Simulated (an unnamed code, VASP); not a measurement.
This is a calculation of MoS2 for VASP 6.6.1.

The input INCAR:

```
SYSTEM = MoS2
ALGO = Normal ; EDIFF = 1E-7
ENCUT = 520 ; GGA = PE
ISIF = 2 ; ISMEAR = -1
KPAR = 4 ; LASPH = .TRUE.
LCHARG = .FALSE. ; LREAL = .FALSE.
LWAVE = .FALSE. ; NBANDS = 64
NELM = 100 ; PREC = Accurate
SIGMA = 0.05
```

File KPOINTS:

```
k-points
0
G
  10 10 1
  0 0 0
```

Contents of POSCAR:

```
MoS2
1.0
    3.1837189491      0.0000000000      0.0000000000
   -1.5918594745      2.7571814884      0.0000000000
    0.0000000000      0.0000000000     34.4792384800
Mo S
4 8
Direct
    0.3331600000      0.6743670000      0.0932870000
    0.3349630000      0.6733850000      0.7213480000
    0.6729390000      0.3514330000      0.2796830000
    0.6825040000      0.3529300000      0.9057120000
    0.6633910000      0.3385470000      0.0490810000
    0.6547310000      0.3421420000      0.6761940000
    0.3290650000      0.6612750000      0.2354510000
    0.3335140000      0.6689410000      0.8617640000
    0.6685240000      0.3357200000      0.1397050000
    0.6802430000      0.3484700000      0.7650270000
    0.3393980000      0.6541990000      0.3243320000
    0.3383990000      0.6623010000      0.9515420000
```

Potentials or basis: VASP PAW PBE potentials, release 64 (Mo_sv, S).

Command:

```sh
$ cat potpaw_PBE.64/Mo_sv/POTCAR potpaw_PBE.64/S/POTCAR > POTCAR
$ mpirun -np 4 vasp_std > vasp.out
```

Translate it to the unnamed code. Potentials there: all-electron LAPW, scalar-relativistic.

As run (the cutoff follows the program's own potentials):

The input input.yaml:

```yaml
crystal:
  lattice:
    - [3.1837189491, 0.0, 0.0]
    - [-1.5918594745, 2.7571814884, 0.0]
    - [0.0, 0.0, 34.47923848]
  atoms:
    - { symbol: Mo, position: [0.33316, 0.674367, 0.093287] }
    - { symbol: Mo, position: [0.334963, 0.673385, 0.721348] }
    - { symbol: Mo, position: [0.672939, 0.351433, 0.279683] }
    - { symbol: Mo, position: [0.682504, 0.35293, 0.905712] }
    - { symbol: S, position: [0.663391, 0.338547, 0.049081] }
    - { symbol: S, position: [0.654731, 0.342142, 0.676194] }
    - { symbol: S, position: [0.329065, 0.661275, 0.235451] }
    - { symbol: S, position: [0.333514, 0.668941, 0.861764] }
    - { symbol: S, position: [0.668524, 0.33572, 0.139705] }
    - { symbol: S, position: [0.680243, 0.34847, 0.765027] }
    - { symbol: S, position: [0.339398, 0.654199, 0.324332] }
    - { symbol: S, position: [0.338399, 0.662301, 0.951542] }
kpoints:
  mp_grid: { grid: [10, 10, 1] }
scf:
  occupations: { method: fermi_dirac, width: 0.05 }
hamiltonian:
  xc: pbe
  pseudopotentials: { kind: all_electron, lapw: { basis_error: 0.001 } }
output:
  forces: true
  stress: true
  eigenvalues: true
  populations: true
```

Potentials or basis: all-electron LAPW, scalar-relativistic.

The run is started by

```sh
$ dft run input.yaml --threads 8 --pin off --max-ram 24576MiB --backend cpu --events-out ev --progress --plain --runs-dir out
```

Both were run:

|  | VASP | unnamed code | unnamed code less VASP |
| --- | --- | --- | --- |
| gap on the k mesh at the Fermi level (eV) | 1.07 | 1.05 | -0.016 |
| least direct gap on the mesh (eV) | 1.71 | 1.70 | -0.010 |
| rms of the force components (eV/Å) | 0.595 | 0.598 | +0.0034 |

Atom by atom the forces differ by 0.007 eV/Å (rms over components). The unnamed code ran all-electron here, and VASP with PAW potentials.

How long it took:

|  | VASP | unnamed code |
| --- | --- | --- |
| wall time | not given | 228 s |
| run on | 4 cores (one MPI rank each) | 8 threads |
| processor | virtual AMD Turin | AMD EPYC 7R13 (Zen 3) |
| launch command | `mpirun -np 4 vasp_std > vasp.out` | `dft run input.yaml --threads 8 --pin off --max-ram 24576MiB --backend cpu --events-out ev --progress --plain --runs-dir out` |

Each run was timed once on a shared host, so it is rough. A time includes anything else that the run computed. The unnamed code was a development build.
